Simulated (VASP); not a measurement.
# Be16Se9S7 (P1) in VASP: single point with PBEsol

Aim: the single point of Be16Se9S7 with PBEsol.

All numbers are computed with VASP 6.6.1; they aren't measurements. Logs are shortened: lines on timing, memory, paths and dates and some standing lists are left out, and cuts for length are marked.

**1. The cell of the first run**

The typed cell holds 64 atoms: a = 10.003 Å, b = 10.003 Å, c = 10.003 Å, α = 90.00°, β = 90.00°, γ = 90.00°.

**2. Single point, PBEsol**

INCAR

```
  PREC = Accurate
  ENCUT = 520
  EDIFF = 1E-7
  ISMEAR = -1
  SIGMA = 0.05
  LREAL = Auto
  LASPH = True
  NELM = 80
  ALGO = Normal
  ISIF = 2
  LWAVE = False
  LCHARG = False
  GGA = PS
  NBANDS = 166
  ISYM = 0
```

KPOINTS

```
Automatic mesh
0
Gamma
  1 1 1
  0.25 0.25 0.25
```

POSCAR

```
Be16Se9S7
1.0
   10.0034089190      0.0000000000      0.0000000000
    0.0000000000     10.0034089190      0.0000000000
    0.0000000000      0.0000000000     10.0034089190
Be Se S
32 18 14
Direct
    0.0061310000      0.9946130000      0.9954290000
    0.9960860000      0.9951170000      0.5051970000
    0.0061970000      0.4952350000      0.0045170000
    0.9958950000      0.5067050000      0.4947780000
    0.4951740000      0.0056290000      0.9943680000
    0.5002100000      0.9897440000      0.5003160000
    0.4949420000      0.4966220000      0.0053530000
    0.5003500000      0.5002350000      0.4997320000
    0.2557150000      0.2545770000      0.9957430000
    0.2546480000      0.2551160000      0.5048070000
    0.2395610000      0.7480910000      0.9993440000
    0.2606580000      0.7479700000      0.5005680000
    0.7558630000      0.2549530000      0.0048100000
    0.7426570000      0.2549410000      0.4953400000
    0.7485030000      0.7480810000      0.0005500000
    0.7501460000      0.7481210000      0.4993060000
    0.2490810000      0.0013360000      0.2506570000
    0.2562740000      0.9940040000      0.7544530000
    0.2561990000      0.5060430000      0.2453440000
    0.2492360000      0.4907590000      0.7495210000
    0.7435620000      0.9933930000      0.2552510000
    0.7550310000      0.9963020000      0.7439450000
    0.7547810000      0.4957030000      0.2558770000
    0.7436640000      0.5064060000      0.7448160000
    0.9964740000      0.2537510000      0.2452110000
    0.0059030000      0.2559300000      0.7553350000
    0.0001360000      0.7373880000      0.2505700000
    0.0014790000      0.7584610000      0.7493320000
    0.4996250000      0.2610720000      0.2506330000
    0.4906750000      0.2486280000      0.7492140000
    0.5005560000      0.7484230000      0.2603470000
    0.4995710000      0.7474350000      0.7395480000
    0.1269630000      0.1277430000      0.1216250000
    0.1283020000      0.1239730000      0.6289070000
    0.1270280000      0.6259590000      0.6251690000
    0.6239870000      0.1277480000      0.1266780000
    0.6225910000      0.1238950000      0.6239320000
    0.6252100000      0.6223410000      0.1305680000
    0.3741420000      0.8733980000      0.1251930000
    0.8740240000      0.3779730000      0.6238850000
    0.8767760000      0.8720290000      0.1268880000
    0.3778510000      0.1267020000      0.3767610000
    0.3727450000      0.6237550000      0.8738940000
    0.8727150000      0.1249160000      0.3755540000
    0.8780090000      0.1251930000      0.8751640000
    0.8780520000      0.6247330000      0.8750990000
    0.1270760000      0.3791970000      0.3728520000
    0.1256680000      0.8706910000      0.3767440000
    0.6228510000      0.3753140000      0.8751610000
    0.6239610000      0.8746200000      0.8711900000
    0.1258650000      0.6222140000      0.1253950000
    0.6238870000      0.6260850000      0.6199600000
    0.3743610000      0.3771180000      0.1256050000
    0.3765150000      0.3764540000      0.6255070000
    0.3770000000      0.8728600000      0.6249290000
    0.8771160000      0.3778650000      0.1269980000
    0.8745370000      0.8721770000      0.6239230000
    0.3730760000      0.1263440000      0.8737330000
    0.3781710000      0.6237190000      0.3768740000
    0.8729160000      0.6247990000      0.3752630000
    0.1287460000      0.3753360000      0.8779480000
    0.1272630000      0.8745030000      0.8737550000
    0.6238190000      0.3793360000      0.3755230000
    0.6249670000      0.8706160000      0.3793810000
```

Potentials or basis: VASP PAW PBE potentials, release 64 (Be, Se, S).

The run is started by

```bash
$ cat potpaw_PBE.64/Be/POTCAR potpaw_PBE.64/Se/POTCAR potpaw_PBE.64/S/POTCAR > POTCAR
$ mpirun -np 1 vasp_std > vasp.out
```

OUTCAR:

```text
PREC = Accurate
   ENCUT = 520
   EDIFF = 1E-7
   ISMEAR = -1
   LREAL = Auto
   LASPH = True
   NELM = 80
   ISIF = 2
   GGA = PS
   ISYM = 0

 ion  position               nearest neighbor table
   1  0.006  0.995  0.995-  62 2.10  45 2.19  33 2.20  41 2.22
   2  0.996  0.995  0.505-  57 2.10  48 2.21  44 2.21  34 2.22
   3  0.006  0.495  0.005-  51 2.12  61 2.13  56 2.13  46 2.24
   4  0.996  0.507  0.495-  60 2.08  40 2.19  47 2.20  35 2.20
   5  0.495  0.006  0.994-  58 2.10  50 2.21  36 2.21  39 2.22
   6  0.500  0.990  0.500-  55 2.11  64 2.11  37 2.20  42 2.21
[... 56 lines left out ...]
  63  0.624  0.379  0.376-  14 2.10  23 2.12  29 2.12   8 2.13
  64  0.625  0.871  0.379-   6 2.11  21 2.11  31 2.11  16 2.12

IMPORTANT INFORMATION: All symmetrisations will be switched off!
NOSYMM: (Re-)initialisation of all symmetry stuff for point group C_1.

----------------------------------------------------------------------------------------

                                     Primitive cell

  volume of cell :    1001.0230

  direct lattice vectors                    reciprocal lattice vectors
    10.003408919  0.000000000  0.000000000     0.099965922  0.000000000  0.000000000
     0.000000000 10.003408919  0.000000000     0.000000000  0.099965922  0.000000000
     0.000000000  0.000000000 10.003408919     0.000000000  0.000000000  0.099965922

  length of vectors
    10.003408919 10.003408919 10.003408919     0.099965922  0.099965922  0.099965922

  position of ions in fractional coordinates (direct lattice)
     0.006131000  0.994613000  0.995429000
     0.996086000  0.995117000  0.505197000
     0.006197000  0.495235000  0.004517000
     0.995895000  0.506705000  0.494778000
     0.495174000  0.005629000  0.994368000
     0.500210000  0.989744000  0.500316000
[... 56 lines left out ...]
     0.623819000  0.379336000  0.375523000
     0.624967000  0.870616000  0.379381000

  ion indices of the primitive-cell ions
   primitive index   ion index
                 1           1
                 2           2
                 3           3
                 4           4
                 5           5
                 6           6
[... 56 lines left out ...]
                63          63
                64          64

----------------------------------------------------------------------------------------

[... 49 lines left out ...]
   LREAL  =      T    real-space projection
   EDIFFG = 0.1E-05   stopping-criterion for IOM
   NSW    =      0    number of steps for IOM
   IBRION =     -1    ionic relax: 0-MD 1-quasi-New 2-CG
   NFREE  =      0    steps in history (QN), initial steepest desc. (CG)
   ISIF   =      2    stress and relaxation
   ISYM   =      0    0-nonsym 1-usesym 2-fastsym
   POTIM  = 0.5000    time-step for ionic-motion
   TEBEG  =    0.0;   TEEND  =   0.0 temperature during run
   PSTRESS=    0.0 pullay stress
   NELECT =     256.0000    total number of electrons
   NUPDOWN=      -1.0000    fix difference up-down
   EMIN   =  10.00;   EMAX   =-10.00  energy-range for DOS
   EFERMI =   0.00;   METHOD = LEGACY
   ISMEAR =    -1;   SIGMA  =   0.05  broadening in eV -4-tet -1-fermi 0-gaus
   EFERMI_NEDOS =   21; number of points for ismear=-14 and -15
   IALGO  =     38    algorithm
   IMIX   =      4    mixing-type and parameters
     AMIX     =   0.40;   BMIX     =  1.00
     AMIX_MAG =   1.60;   BMIX_MAG =  1.00
  volume/ion in A,a.u.               =      15.64       105.55
  Fermi-wavevector in a.u.,A,eV,Ry     =   1.039139  1.963687 14.691693  1.079809
  Thomas-Fermi vector in A             =   2.173655
   LORBIT       =      0    0 simple, 1 ext, 2 COOP (PROOUT), +10 PAW based schemes
   GGA     = PS    functional components
   LHFCALC =     F    Hartree Fock is set to
   AEXX    =    0.0000 exact exchange contribution
   IVDW    =     0    specifies the selected vdW correction
   LEPSILON=     F    determine dielectric tensor
   LRPA    =     F    only Hartree local field effects (RPA)
 non-spin polarized calculation
  energy-cutoff  :      520.00
  volume of cell :     1001.02
 maximum number of plane-waves:     26955
 NGX is ok and might be reduce to    80

 number of electron     255.9999998 magnetization

 Free energy of the ion-electron system (eV)
  ---------------------------------------------------
  ext. energy  EPLUGINS =         0.00000000
  ---------------------------------------------------
  free energy    TOTEN  =      -317.23082087 eV

  energy without entropy =     -317.23082087  energy(sigma->0) =     -317.23082087

 E-fermi :   4.9014     XC(G=0):  -9.7593

 val. band max:        3.6837018448   @ k =   0.2500  -0.2500   0.2500
 cond. band min:       6.9000030719   @ k =   0.2500   0.2500   0.2500
 fundamental gap:      3.2163012271
 Fermi energy:         4.9014318124

 k-point     1 :       0.2500    0.2500    0.2500
  band No.  band energies     occupation
      1      -9.9557      2.00000
      2      -9.5728      2.00000
      3      -9.5357      2.00000
      4      -9.5054      2.00000
      5      -9.2215      2.00000
      6      -9.1799      2.00000
[... 561 lines left out ...]
    139       8.4471      0.00000
    140       8.4811      0.00000
 [bands above 140 left out]

------------------------ aborting loop because EDIFF is reached ----------------------------------------

  FORCE on cell =-STRESS in cart. coord.  units (eV):
  Direction    XX          YY          ZZ          XY          YZ          ZX
  --------------------------------------------------------------------------------------
  -------------------------------------------------------------------------------------
  Total        1.4474314      1.3529430      1.7623199     -0.4604048     -0.5060223     -0.4393614
  in kB        2.3166718      2.1654393      2.8206633     -0.7368963     -0.8099090     -0.7032155
  external PRESSURE =       2.4342581 kB  Pullay stress =       0.0000000 kB

 VOLUME and BASIS-vectors are now :
 -----------------------------------------------------------------------------
  energy-cutoff  :      520.00
  volume of cell :     1001.02
      direct lattice vectors                 reciprocal lattice vectors
    10.003408919  0.000000000  0.000000000     0.099965922  0.000000000  0.000000000
     0.000000000 10.003408919  0.000000000     0.000000000  0.099965922  0.000000000
     0.000000000  0.000000000 10.003408919     0.000000000  0.000000000  0.099965922

 POSITION                                       TOTAL-FORCE (eV/Angst)
 -----------------------------------------------------------------------------------
      0.06133      9.94952      9.95768         0.036638      0.023130      0.012634
      9.96426      9.95456      5.05369         0.006673      0.016724      0.030727
      0.06199      4.95404      0.04519         0.022413      0.008762      0.031540
      9.96234      5.06878      4.94947         0.014406      0.039563      0.017455
      4.95343      0.05631      9.94707         0.002829      0.033071      0.011845
      5.00381      9.90081      5.00487         0.021890      0.016312      0.018680
[... 56 lines left out ...]
      6.24032      3.79465      3.75651        -0.026446     -0.016568     -0.029601
      6.25180      8.70913      3.79510        -0.017108     -0.036106     -0.021279
 -----------------------------------------------------------------------------------
    total drift:                               -0.010354      0.003532      0.006783

  FREE ENERGIE OF THE ION-ELECTRON SYSTEM (eV)
  ---------------------------------------------------
  free  energy   TOTEN  =      -317.2308208700 eV

  energy  without entropy=     -317.2308208699  energy(sigma->0) =     -317.23082087
```

It took 29 min on 1 thread of Intel Xeon Platinum 8488C (Sapphire Rapids), shared host; peak memory 1.2 GiB.

Results:

```yaml
Free_energy: -317.2308 eV
Pressure: 0.2 GPa
Largest_force: 0.056 eV/Å
Band_gap_on_the_k_mesh: 3.22 eV
```

Forces on the atoms (eV/Å):
```
Be   0.037  0.023  0.013
Be   0.007  0.017  0.031
Be   0.022  0.009  0.032
Be   0.014  0.040  0.017
Be   0.003  0.033  0.012
Be   0.022  0.016  0.019
Be   0.019  0.023  0.037
Be   0.023  0.027  0.023
Be   0.027  0.028  0.019
Be   0.030  0.023  0.022
Be   0.022  0.026  0.025
Be   0.039  0.026  0.025
Be   0.025  0.032  0.029
Be   0.021  0.028  0.021
Be   0.027  0.028  0.024
Be   0.022  0.018  0.022
Be   0.022  0.032  0.026
Be   0.020  0.024  0.033
Be   0.021  0.010  0.016
Be   0.025  0.014  0.033
Be   0.015  0.014  0.038
Be   0.038  0.025  0.016
Be   0.022  0.023  0.024
Be   0.018  0.031  0.010
Be   0.021  0.029  0.013
Be   0.030  0.026  0.027
Be   0.028  0.022  0.026
Be   0.025  0.035  0.021
Be   0.024  0.041  0.020
Be   0.018  0.019  0.032
Be   0.026  0.034  0.036
Be   0.023  0.032  0.017
Se  -0.026 -0.034 -0.021
Se  -0.027 -0.026 -0.021
Se  -0.033 -0.021 -0.023
Se  -0.024 -0.018 -0.026
Se  -0.022 -0.028 -0.020
Se  -0.025 -0.030 -0.011
Se  -0.011 -0.029 -0.025
Se  -0.025 -0.022 -0.019
Se  -0.026 -0.026 -0.021
Se  -0.017 -0.034 -0.020
Se  -0.019 -0.027 -0.026
Se  -0.020 -0.024 -0.026
Se  -0.019 -0.024 -0.021
Se  -0.015 -0.023 -0.027
Se  -0.025 -0.021 -0.020
Se  -0.028 -0.030 -0.025
Se  -0.016 -0.022 -0.024
Se  -0.029 -0.024 -0.025
S   -0.023 -0.030 -0.028
S   -0.026 -0.023 -0.032
S   -0.032 -0.023 -0.016
S   -0.017 -0.017 -0.031
S   -0.019 -0.031 -0.023
S   -0.020 -0.011 -0.034
S   -0.028 -0.032 -0.027
S   -0.029 -0.026 -0.021
S   -0.013 -0.025 -0.023
S   -0.028 -0.031 -0.021
S   -0.027 -0.020 -0.022
S   -0.025 -0.024 -0.028
S   -0.026 -0.017 -0.030
S   -0.017 -0.036 -0.021
```

Stress tensor (GPa, compression positive):
```
 0.23 -0.07 -0.07
-0.07  0.22 -0.08
-0.07 -0.08  0.28
```

Caveat: the PAW data sets were made with another functional, which shifts forces and pressure a little; a shifted mesh leaves out Γ, where band edges can lie. A k mesh can miss the band edges.
